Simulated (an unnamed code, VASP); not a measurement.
# Two plane-wave programs on ZrS2

```
CELL_PARAMETERS angstrom
3.64795 0.00000 0.00000
-1.82397 3.15921 0.00000
0.00000 0.00000 5.82330
ATOMIC_POSITIONS crystal
Zr 0.00000 0.00000 0.00000
S 0.66667 0.33333 0.74992
S 0.33333 0.66667 0.25008
```

Alike in both runs: functional PBE; dispersion D4; k mesh 12 × 12 × 4; occupations fermi-dirac, width 0.01 eV; no spin polarisation.

The unnamed code relaxed the structure, and its values are those at the end. VASP's run is a single point on that final structure, the one shown.

|  | VASP | unnamed code |
| --- | --- | --- |
| version | VASP 6.6.1 | unnamed code |
| potentials or method | VASP PAW PBE potentials, release 64 (Zr_sv, S), cutoff 500 eV | plane waves, PAW |
| valence electrons in the cell | 24 | 24 |

|  | VASP | unnamed code | unnamed code less VASP |
| --- | --- | --- | --- |
| pressure (GPa) | 0.0 | 0.0 | +0.03 |
| rms of the force components (eV/Å) | 0.004 | 0.000 | -0.0034 |
